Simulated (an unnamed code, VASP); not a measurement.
## One calculation of CrO2, two programs

```
Cr O
1.0
     4.42100    0.00000    0.00000
     0.00000    4.42100    0.00000
     0.00000    0.00000    2.91700
Cr O
2 4
Direct
  0.00000 0.00000 0.00000
  0.50000 0.50000 0.50000
  0.30100 0.30100 0.00000
  0.19900 0.80100 0.50000
  0.69900 0.69900 0.00000
  0.80100 0.19900 0.50000
```

Alike in both runs: task single point; functional PBEsol; k mesh 5 × 5 × 7; occupations fermi-dirac, width 0.15 eV; collinear spin; Hubbard terms Cr d U = 5.0 eV.

|  | VASP | unnamed code |
| --- | --- | --- |
| version | VASP 6.6.1 | unnamed code |
| potentials or method | VASP PAW PBE potentials, release 64 (Cr_pv, O), cutoff 600 eV | plane waves, PAW |
| valence electrons in the cell | 48 | 52 |

```tsv
	VASP	unnamed code	unnamed code less VASP
gap on the k mesh at the Fermi level (eV)	none	none	-
net moment per atom (μB)	0.67	0.67	0.000
size of the moment on the site where the two differ most (μB)	2.48	2.10	-0.380
```

VASP's potentials were made for PBE, not for PBEsol. Site moments also hang on the region over which each program counts them. The programs project onto different local orbitals, so the same U acts differently, and such runs can settle in different states. A gap of «none» marks a metal or a gap that the smearing closes. VASP's potentials hold 48 valence electrons a cell and the unnamed code's 52, so a difference there can come from the potentials and not from the codes. The unnamed code's warnings: filled band counts differ across k points, moment headroom below auto.
